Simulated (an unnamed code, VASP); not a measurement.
Two plane-wave programs on MoS2

File POSCAR:

```
MoS2
1.0
    3.1520395571      0.0000000000      0.0000000000
   -1.5760197785      2.7573195254      0.0000000000
    0.0000000000      0.0000000000     30.5725179208
Mo S
1 2
Direct
    0.3336534436      0.6673068873      0.2943820337
    0.6665066115      0.3330132230      0.3453239022
    0.6665066115      0.3330132230      0.2434401652
```

File INCAR.step1:

```
SYSTEM = MoS2
  PREC = Accurate
  ENCUT = 520
  EDIFF = 1E-5
  ISMEAR = 0
  SIGMA = 0.01
  LREAL = .False.
  LASPH = .True.
  NELM = 100
  ALGO = Normal
  ISIF = 2
  LWAVE = .True.
  LCHARG = .False.
  LDIPOL = .True.
  IDIPOL = 3
  DIPOL = 0.5 0.5 0.294
  GGA = PE
  NBANDS = 20
```

Contents of INCAR.step2:

```
SYSTEM = MoS2
  PREC = Accurate
  ENCUT = 520
  EDIFF = 1E-7
  ISMEAR = 0
  SIGMA = 0.01
  LREAL = .False.
  LASPH = .True.
  NELM = 100
  ALGO = Normal
  ISIF = 2
  LWAVE = .False.
  LCHARG = .False.
  LDIPOL = .True.
  IDIPOL = 3
  DIPOL = 0.5 0.5 0.294
  GGA = PE
  LHFCALC = .True.
  HFSCREEN = 0.2079
  PRECFOCK = Normal
  ISTART = 1
  NBANDS = 20
```

Contents of KPOINTS:

```
regular mesh
0
Gamma
  6 6 1
  0 0 0
```

Input for the unnamed code:

```yaml
crystal:
  lattice:
    - [3.1520395571, 0.0, 0.0]
    - [-1.5760197785, 2.7573195254, 0.0]
    - [0.0, 0.0, 30.5725179208]
  atoms:
    - { symbol: Mo, position: [0.3336534436, 0.6673068873, 0.2943820337] }
    - { symbol: S, position: [0.6665066115, 0.333013223, 0.3453239022] }
    - { symbol: S, position: [0.6665066115, 0.333013223, 0.2434401652] }
  periodic: [true, true, false]
kpoints:
  mp_grid: { grid: [6, 6, 1] }
  band_path:
    path:
      - [0.0, 0.0, 0.0]
      - [0.5, 0.0, 0.0]
      - [0.3333333333, 0.3333333333, 0.0]
      - [0.330729, 0.333333, 0.0]
    npoints: 1
hamiltonian:
  xc: hse06
scf:
  occupations: { method: fixed }
  n_extra_bands: 4
output:
  forces: true
  stress: true
  eigenvalues: true
```

Change from the starting cell: uniaxial_x strain -1.0%.

Alike in both runs: task single point; functional HSE06; k mesh 6 × 6 × 1; no spin polarisation.

|  | VASP | unnamed code |
| --- | --- | --- |
| version | VASP 6.6.1 | unnamed code |
| potentials or method | VASP PAW PBE potentials, release 64 (Mo_sv, S) | plane waves, PAW |
| plane-wave cutoff (eV) | 520 | 420 |
| occupations | gaussian, width 0.01 eV | fixed |
| valence electrons in the cell | 26 | 26 |

The unnamed code gave:

```
gap on the k mesh at the Fermi level (eV) : 2.18
rms of the force components (eV/Å)        : 0.149
```

Problem. Which values does VASP return?

Solution. gap on the k mesh at the Fermi level (eV): 2.19; rms of the force components (eV/Å): 0.163.

Atom by atom the forces differ by 0.013 eV/Å (rms over components). The unnamed code's warnings: stress exchange threshold loose, stress scf threshold loose.

How long it took:

|  | unnamed code | VASP |
| --- | --- | --- |
| wall time | 88 s | not given |
| run on | 4 threads | 1 core |
| processor | Arm Neoverse V2 | AMD EPYC 9755 |
| launch command | `dft run input.yaml --threads 4 --pin off --max-ram 5529MiB --backend cpu --events-out ev --progress --plain --runs-dir out` | `mpirun -np 1 vasp_std > vasp.out` |

Each run was timed once on a shared host, so it is rough. A run may also have computed things that aren't shown. The unnamed code was a development build. These times show the scale of the cost.
